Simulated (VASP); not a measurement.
# BeAl4Tl2 in VASP: a series of runs

Runs on BeAl4Tl2. Level: PBE. Tasks: single point.

All numbers are computed with VASP 6.6.1; they aren't measurements. Logs are shortened: lines on timing, memory, paths and dates and some standing lists are left out, and cuts for length are marked.

## Step 1: The cell of the first run

Symmetry: P6/mmm, No. 191, hexagonal system. Conventional cell: a = 4.446 Å, b = 4.446 Å, c = 10.316 Å, α = 90.00°, β = 90.00°, γ = 120.00°. Within 3.8 Å of Be (site symmetry 6/mmm) lie 12 Al at 2.91 Å and 2 Tl at 3.35 Å. Within 3.4 Å of Al (site symmetry 3m) lie 4 Al at 2.57 to 2.74 Å and 3 Be at 2.91 Å and 3 Tl at 3.24 Å. Within 4.5 Å of Tl (site symmetry 6mm) lie 6 Al at 3.24 Å and 1 Be at 3.35 Å and 7 Tl at 3.61 to 4.45 Å.

The cell was generated, and may not be a known phase.

## Step 2: Single point, PBE

Contents of INCAR:

```
ALGO     = Normal         # electronic algorithm
EDIFF    = 1E-6           # SCF threshold, eV
ENCUT    = 600            # plane-wave cutoff, eV
GGA      = PE             # functional
GGA_COMPAT= F            
ISIF     = 2              # what is computed and relaxed
ISMEAR   = 0              # smearing method
LASPH    = T              # aspherical terms in the spheres
LCHARG   = F              # write CHGCAR
LREAL    = F              # projectors in reciprocal space
LWAVE    = F              # write WAVECAR
NBANDS   = 29             # bands
NELM     = 120            # most SCF steps
PREC     = Accurate       # precision mode
SIGMA    = 0.2            # smearing width, eV
```

Contents of KPOINTS:

```
k-points
0
Gamma
  5 5 2
```

Contents of POSCAR:

```
BeAl4Tl2
1.0
    4.4462553145      0.0000000032      0.0000000000
   -2.2231276600      3.8505700525      0.0000000000
    0.0000000000      0.0000000000     10.3161714477
Be Al Tl
1 4 2
Direct
    0.0000000000      0.0000000000      0.0000000000
    0.3333333333      0.6666666667      0.1329982061
    0.3333333333      0.6666666667      0.8670017939
    0.6666666667      0.3333333333      0.8670017939
    0.6666666667      0.3333333333      0.1329982061
    0.0000000000      0.0000000000      0.6750684929
    0.0000000000      0.0000000000      0.3249315071
```

Potentials or basis: VASP PAW PBE potentials, release 64 (Be, Al, Tl_d).

Run with:

```console
> cat potpaw_PBE.64/Be/POTCAR potpaw_PBE.64/Al/POTCAR potpaw_PBE.64/Tl_d/POTCAR > POTCAR
> mpirun -np 1 vasp_std > vasp.out
```

OUTCAR:

```text
EDIFF = 1E-6
   ENCUT = 600
   GGA = PE
   ISIF = 2
   ISMEAR = 0
   LASPH = T
   LREAL = F
   NELM = 120
   PREC = Accurate

 ion  position               nearest neighbor table
   1  0.000  0.000  0.000-
   2  0.333  0.667  0.133-   5 2.57   5 2.57   5 2.57   3 2.74   7 3.24   7 3.24   7 3.24
   3  0.333  0.667  0.867-   4 2.57   4 2.57   4 2.57   2 2.74   6 3.24   6 3.24   6 3.24
   4  0.667  0.333  0.867-   3 2.57   3 2.57   3 2.57   5 2.74   6 3.24   6 3.24   6 3.24
   5  0.667  0.333  0.133-   2 2.57   2 2.57   2 2.57   4 2.74   7 3.24   7 3.24   7 3.24
   6  0.000  0.000  0.675-   3 3.24   4 3.24   4 3.24   3 3.24   4 3.24   3 3.24   7 3.61
   7  0.000  0.000  0.325-   2 3.24   5 3.24   5 3.24   2 3.24   5 3.24   2 3.24   6 3.61

  LATTYP: Found a hexagonal cell.
 ALAT       =     4.4462553145
 C/A-ratio  =     2.3201932228

  Lattice vectors:

 A1 = (   4.4462553145,   0.0000000032,   0.0000000000)
 A2 = (  -2.2231276600,   3.8505700525,   0.0000000000)
 A3 = (   0.0000000000,   0.0000000000,  10.3161714477)

Analysis of symmetry for initial positions (statically):
=====================================================================
 Subroutine PRICEL returns:
 Original cell was already a primitive cell.

 Routine SETGRP: Setting up the symmetry group for a
 hexagonal supercell.

 Subroutine GETGRP returns: Found 24 space group operations
 (whereof 24 operations were pure point group operations)
 out of a pool of 24 trial point group operations.

The static configuration has the point symmetry D_6h.

Analysis of symmetry for dynamics (positions and initial velocities):
=====================================================================
 Subroutine PRICEL returns:
 Original cell was already a primitive cell.

 Routine SETGRP: Setting up the symmetry group for a
 hexagonal supercell.

 Subroutine GETGRP returns: Found 24 space group operations
 (whereof 24 operations were pure point group operations)
 out of a pool of 24 trial point group operations.

The dynamic configuration has the point symmetry D_6h.

 Subroutine INISYM returns: Found 24 space group operations
 (whereof 24 operations are pure point group operations),
 and found     1 'primitive' translations

----------------------------------------------------------------------------------------

                                     Primitive cell

  volume of cell :     176.6192

  direct lattice vectors                    reciprocal lattice vectors
     4.446255315  0.000000003  0.000000000     0.224908362  0.129850904  0.000000000
    -2.223127660  3.850570053  0.000000000    -0.000000000  0.259701807  0.000000000
     0.000000000  0.000000000 10.316171448     0.000000000  0.000000000  0.096935186

  length of vectors
     4.446255315  4.446255315 10.316171448     0.259701807  0.259701807  0.096935186

  position of ions in fractional coordinates (direct lattice)
     0.000000000  0.000000000  0.000000000
     0.333333333  0.666666667  0.132998206
     0.333333333  0.666666667  0.867001794
     0.666666667  0.333333333  0.867001794
     0.666666667  0.333333333  0.132998206
     0.000000000  0.000000000  0.675068493
     0.000000000  0.000000000  0.324931507

  ion indices of the primitive-cell ions
   primitive index   ion index
                 1           1
                 2           2
                 3           3
                 4           4
                 5           5
                 6           6
                 7           7

----------------------------------------------------------------------------------------

 KPOINTS: k-points

Automatic generation of k-mesh.
 Grid dimensions read from file:
 generate k-points for:    5    5    2

 Generating k-lattice:

  Cartesian coordinates                     Fractional coordinates (reciprocal lattice)
     0.044981672  0.025970181  0.000000000     0.200000000  0.000000000  0.000000000
    -0.000000000  0.051940361  0.000000000     0.000000000  0.200000000  0.000000000
     0.000000000  0.000000000  0.048467593     0.000000000  0.000000000  0.500000000

  Length of vectors
     0.051940361  0.051940361  0.048467593

  Shift w.r.t. Gamma in fractional coordinates (k-lattice)
     0.000000000  0.000000000  0.000000000

 Subroutine IBZKPT returns following result:
 ===========================================

 Found     10 irreducible k-points:

 Following reciprocal coordinates:
            Coordinates               Weight
  0.000000  0.000000  0.000000      1.000000
  0.200000  0.000000  0.000000      6.000000
  0.400000  0.000000  0.000000      6.000000
  0.200000  0.200000  0.000000      6.000000
  0.400000  0.200000  0.000000      6.000000
  0.000000  0.000000  0.500000      1.000000
  0.200000  0.000000  0.500000      6.000000
  0.400000  0.000000  0.500000      6.000000
  0.200000  0.200000  0.500000      6.000000
  0.400000  0.200000  0.500000      6.000000
   k-points           NKPTS =     10   k-points in BZ     NKDIM =     10   number of bands    NBANDS=     29
   number of dos      NEDOS =    301   number of ions     NIONS =      7
   total plane-waves  NPLWV = 108864
   dimension x,y,z NGX =    36 NGY =   36 NGZ =   84
   dimension x,y,z NGXF=    72 NGYF=   72 NGZF=  168
   ions per type =               1   4   2
   NGX,Y,Z   is equivalent  to a cutoff of  13.46, 13.46, 13.54 a.u.
   NGXF,Y,Z  is equivalent  to a cutoff of  26.92, 26.92, 27.07 a.u.
 SYSTEM =  unknown system
   PREC   = accura    normal or accurate (medium, high low for compatibility)
   ISTART =      0    job   : 0-new  1-cont  2-samecut
   ICHARG =      2    charge: 1-file 2-atom 10-const
   ISPIN  =      1    spin polarized calculation?
   LNONCOLLINEAR =      F non collinear calculations
   LSORBIT =      F    spin-orbit coupling
   LASPH  =      T    aspherical Exc in radial PAW
   ENCUT  =  600.0 eV  44.10 Ry    6.64 a.u.   8.88  8.88 20.60*2*pi/ulx,y,z
   NELM   =    120;   NELMIN=  2; NELMDL= -5     # of ELM steps
   EDIFF  = 0.1E-05   stopping-criterion for ELM
   LREAL  =      F    real-space projection
   EDIFFG = 0.1E-04   stopping-criterion for IOM
   NSW    =      0    number of steps for IOM
   IBRION =     -1    ionic relax: 0-MD 1-quasi-New 2-CG
   NFREE  =      0    steps in history (QN), initial steepest desc. (CG)
   ISIF   =      2    stress and relaxation
   ISYM   =      2    0-nonsym 1-usesym 2-fastsym
   POTIM  = 0.5000    time-step for ionic-motion
   TEBEG  =    0.0;   TEEND  =   0.0 temperature during run
   PSTRESS=    0.0 pullay stress
   NELECT =      40.0000    total number of electrons
   NUPDOWN=      -1.0000    fix difference up-down
   EMIN   =  10.00;   EMAX   =-10.00  energy-range for DOS
   EFERMI =   0.00;   METHOD = LEGACY
   ISMEAR =     0;   SIGMA  =   0.20  broadening in eV -4-tet -1-fermi 0-gaus
   EFERMI_NEDOS =   21; number of points for ismear=-14 and -15
   IALGO  =     38    algorithm
   IMIX   =      4    mixing-type and parameters
     AMIX     =   0.40;   BMIX     =  1.00
     AMIX_MAG =   1.60;   BMIX_MAG =  1.00
  volume/ion in A,a.u.               =      25.23       170.27
  Fermi-wavevector in a.u.,A,eV,Ry     =   0.997889  1.885736 13.548439  0.995782
  Thomas-Fermi vector in A             =   2.130075
   LORBIT       =      0    0 simple, 1 ext, 2 COOP (PROOUT), +10 PAW based schemes
   GGA     = PE    functional components
   LHFCALC =     F    Hartree Fock is set to
   AEXX    =    0.0000 exact exchange contribution
   IVDW    =     0    specifies the selected vdW correction
   LEPSILON=     F    determine dielectric tensor
   LRPA    =     F    only Hartree local field effects (RPA)
 non-spin polarized calculation
 Gauss-broadening in eV      SIGMA  =   0.20
  energy-cutoff  :      600.00
  volume of cell :      176.62
 maximum number of plane-waves:      5912
 NGX is ok and might be reduce to    36

 number of electron      40.0000005 magnetization

 Free energy of the ion-electron system (eV)
  ---------------------------------------------------
  ext. energy  EPLUGINS =         0.00000000
  ---------------------------------------------------
  free energy    TOTEN  =       -20.70240694 eV

  energy without entropy =      -20.64657707  energy(sigma->0) =      -20.67449201

 E-fermi :   4.7002     XC(G=0):  -8.6893

 val. band max:        4.5911445428   @ k =   0.4000   0.0000   0.5000
 cond. band min:       4.7145265676   @ k =   0.2000   0.2000   0.0000
 fundamental gap:      0.1233820247
 Fermi energy:         4.7002476436

 k-point     1 :       0.0000    0.0000    0.0000
  band No.  band energies     occupation
      1      -6.8765      2.00000
      2      -6.7997      2.00000
      3      -6.7997      2.00000
      4      -6.7967      2.00000
      5      -6.7967      2.00000
      6      -6.7921      2.00000
[... 21 lines left out ...]
     28       8.0116      0.00000
     29       8.0116      0.00000

 k-point     2 :       0.2000    0.0000    0.0000
  band No.  band energies     occupation
      1      -6.8656      2.00000
      2      -6.8256      2.00000
      3      -6.8045      2.00000
      4      -6.8020      2.00000
      5      -6.7989      2.00000
      6      -6.7758      2.00000
[... 21 lines left out ...]
     28       8.1361      0.00000
     29       8.4280      0.00000

 k-point     3 :       0.4000    0.0000    0.0000
  band No.  band energies     occupation
      1      -6.8637      2.00000
      2      -6.8544      2.00000
      3      -6.8122      2.00000
      4      -6.8089      2.00000
      5      -6.8081      2.00000
      6      -6.7954      2.00000
[... 21 lines left out ...]
     28       8.9552      0.00000
     29       9.5479      0.00000

 k-point     4 :       0.2000    0.2000    0.0000
  band No.  band energies     occupation
      1      -6.8520      2.00000
      2      -6.8494      2.00000
      3      -6.8210      2.00000
      4      -6.7990      2.00000
      5      -6.7959      2.00000
      6      -6.7852      2.00000
[... 21 lines left out ...]
     28       8.4760      0.00000
     29       8.5123      0.00000

 k-point     5 :       0.4000    0.2000    0.0000
  band No.  band energies     occupation
      1      -6.8602      2.00000
      2      -6.8438      2.00000
      3      -6.8302      2.00000
      4      -6.7985      2.00000
      5      -6.7962      2.00000
      6      -6.7897      2.00000
[... 21 lines left out ...]
     28       8.3808      0.00000
     29       8.9175      0.00000

 k-point     6 :       0.0000    0.0000    0.5000
  band No.  band energies     occupation
      1      -6.8700      2.00000
      2      -6.7996      2.00000
      3      -6.7996      2.00000
      4      -6.7962      2.00000
      5      -6.7962      2.00000
      6      -6.7922      2.00000
[... 21 lines left out ...]
     28       7.7001      0.00000
     29       8.4910      0.00000

 k-point     7 :       0.2000    0.0000    0.5000
  band No.  band energies     occupation
      1      -6.8606      2.00000
      2      -6.8212      2.00000
      3      -6.8036      2.00000
      4      -6.8013      2.00000
      5      -6.7991      2.00000
      6      -6.7757      2.00000
[... 21 lines left out ...]
     28       7.8094      0.00000
     29       8.3510      0.00000

 k-point     8 :       0.4000    0.0000    0.5000
  band No.  band energies     occupation
      1      -6.8563      2.00000
      2      -6.8532      2.00000
      3      -6.8126      2.00000
      4      -6.8081      2.00000
      5      -6.8060      2.00000
      6      -6.8030      2.00000
[... 21 lines left out ...]
     28       8.9596      0.00000
     29       9.4159      0.00000

 k-point     9 :       0.2000    0.2000    0.5000
  band No.  band energies     occupation
      1      -6.8485      2.00000
      2      -6.8432      2.00000
      3      -6.8196      2.00000
      4      -6.7998      2.00000
      5      -6.7958      2.00000
      6      -6.7922      2.00000
[... 21 lines left out ...]
     28       8.4205      0.00000
     29       9.3596      0.00000

 k-point    10 :       0.4000    0.2000    0.5000
  band No.  band energies     occupation
      1      -6.8543      2.00000
      2      -6.8422      2.00000
      3      -6.8273      2.00000
      4      -6.8025      2.00000
      5      -6.8001      2.00000
      6      -6.7893      2.00000
[... 21 lines left out ...]
     28       8.7095      0.00000
     29       8.9238      0.00000

------------------------ aborting loop because EDIFF is reached ----------------------------------------

  FORCE on cell =-STRESS in cart. coord.  units (eV):
  Direction    XX          YY          ZZ          XY          YZ          ZX
  --------------------------------------------------------------------------------------
  -------------------------------------------------------------------------------------
  Total        0.2633923      0.2633923     -0.1010955      0.0000000      0.0000000     -0.0000000
  in kB        2.3893279      2.3893279     -0.9170737      0.0000000      0.0000000     -0.0000000
  external PRESSURE =       1.2871940 kB  Pullay stress =       0.0000000 kB

 VOLUME and BASIS-vectors are now :
 -----------------------------------------------------------------------------
  energy-cutoff  :      600.00
  volume of cell :      176.62
      direct lattice vectors                 reciprocal lattice vectors
     4.446255315  0.000000003  0.000000000     0.224908362  0.129850904  0.000000000
    -2.223127660  3.850570053  0.000000000    -0.000000000  0.259701807  0.000000000
     0.000000000  0.000000000 10.316171448     0.000000000  0.000000000  0.096935186

 POSITION                                       TOTAL-FORCE (eV/Angst)
 -----------------------------------------------------------------------------------
      0.00000      0.00000      0.00000        -0.000000     -0.000000      0.000000
     -0.00000      2.56705      1.37203        -0.000000      0.000000     -0.021486
     -0.00000      2.56705      8.94414        -0.000000      0.000000      0.021486
      2.22313      1.28352      8.94414        -0.000000     -0.000000      0.021486
      2.22313      1.28352      1.37203         0.000000     -0.000000     -0.021486
      0.00000      0.00000      6.96412        -0.000000      0.000000      0.010335
      0.00000      0.00000      3.35205         0.000000     -0.000000     -0.010335
 -----------------------------------------------------------------------------------
    total drift:                                0.000000      0.000000      0.000000

  FREE ENERGIE OF THE ION-ELECTRON SYSTEM (eV)
  ---------------------------------------------------
  free  energy   TOTEN  =       -20.7024069351 eV

  energy  without entropy=      -20.6465770750  energy(sigma->0) =      -20.67449201
```

Wall time 73 s (1 thread of Intel Xeon 8481C, shared host); peak memory 0.34 GiB.

Results:

| Quantity | Value |
| --- | --- |
| Free energy | -20.7024 eV |
| Pressure | 0.1 GPa |
| Largest force | 0.021 eV/Å |
| Band gap on the k mesh | zero (bands 20 and 21 overlap by 0.42 eV) |

Forces on the atoms (eV/Å):
```
Be   0.000  0.000  0.000
Al   0.000  0.000 -0.021
Al   0.000  0.000  0.021
Al   0.000  0.000  0.021
Al   0.000  0.000 -0.021
Tl   0.000  0.000  0.010
Tl   0.000  0.000 -0.010
```

Levels at points of the mesh, in eV from the Fermi level:
```csv
k point,band 18,band 19,band 20,band 21,band 22,band 23
"(0.00, 0.00, 0.00)",-0.50,-0.50,0.15,0.77,0.77,1.47
"(0.00, 0.00, 0.50)",-0.48,-0.48,0.15,0.77,0.77,0.98
```

Caveat: spin-orbit coupling is left out, which moves the levels of the heavy elements.

## Step 3: Single point, PBE

This run uses another cell than the first one, of 20.42 Å³/atom.

Contents of INCAR:

```
SYSTEM = BeAl4Tl2
ALGO = Normal
EDIFF = 1E-6
ENCUT = 600
GGA = PE
GGA_COMPAT = .FALSE.
ISIF = 2
ISMEAR = 0
LASPH = .TRUE.
LCHARG = .FALSE.
LREAL = .FALSE.
LWAVE = .FALSE.
NBANDS = 29
NELM = 120
PREC = Accurate
SIGMA = 0.2
```

Contents of KPOINTS:

```
k-points
0
G
  4 4 3
  0 0 0
```

Contents of POSCAR:

```
BeAl4Tl2
1.0
    5.4984750911     -0.0000000030      0.0000000000
   -2.7492375430      4.7618191125      0.0000000000
    0.0000000000      0.0000000000      5.4598792427
Be Al Tl
1 4 2
Direct
    0.0000000000      0.0000000000      0.0000000000
    0.0000000000      0.0000000000      0.5000000000
    0.5000000000      0.0000000000      0.0000000000
    0.0000000000      0.5000000000      0.0000000000
    0.5000000000      0.5000000000      0.0000000000
    0.3333333333      0.6666666667      0.4960297215
    0.6666666667      0.3333333333      0.5039702785
```

Potentials or basis: VASP PAW PBE potentials, release 64 (Be, Al, Tl_d).

Run with:

```console
> cat potpaw_PBE.64/Be/POTCAR potpaw_PBE.64/Al/POTCAR potpaw_PBE.64/Tl_d/POTCAR > POTCAR
> mpirun -np 1 vasp_std > vasp.out
```

Wall time 51 s (1 thread of Intel Xeon 8481C, shared host); peak memory 0.33 GiB.

It converged, with:

* Free energy: -20.5226 eV
* Pressure: -0.2 GPa
* Largest force: 0.063 eV/Å
* Band gap on the k mesh: zero (bands 20 and 21 overlap by 1.87 eV)

Forces in eV/Å, atoms in the order of the input:
```
Be   0.000  0.000  0.000
Al   0.000  0.000  0.000
Al   0.000  0.000  0.000
Al   0.000  0.000  0.000
Al   0.000  0.000  0.000
Tl   0.000  0.000  0.063
Tl   0.000  0.000 -0.063
```

Stress tensor (GPa, compression positive):
```
-0.53  0.00  0.00
 0.00 -0.53  0.00
 0.00  0.00  0.46
```

Levels at points of the mesh, in eV from the Fermi level:
| k point | band 17 | band 18 | band 19 | band 20 | band 21 | band 22 | band 23 | band 24 | band 25 | band 26 |
| --- | --- | --- | --- | --- | --- | --- | --- | --- | --- | --- |
| (0.00, 0.00, 0.00) | -2.94 | -2.81 | -2.81 | -0.58 | 0.78 | 1.30 | 1.30 | 1.44 | 1.68 | 1.75 |
| (0.50, 0.00, 0.00) | -2.62 | -2.19 | -0.82 | -0.56 | -0.05 | 1.02 | 1.63 | 1.75 | 2.20 | 2.24 |

Caveat: the k points lie up to 0.38 Å⁻¹ apart, too coarse for converged energies and pressures of a metal; spin-orbit coupling is left out, which moves the levels of the heavy elements.

The gap in the log of VASP goes by the Fermi energy; the results here count the filled bands.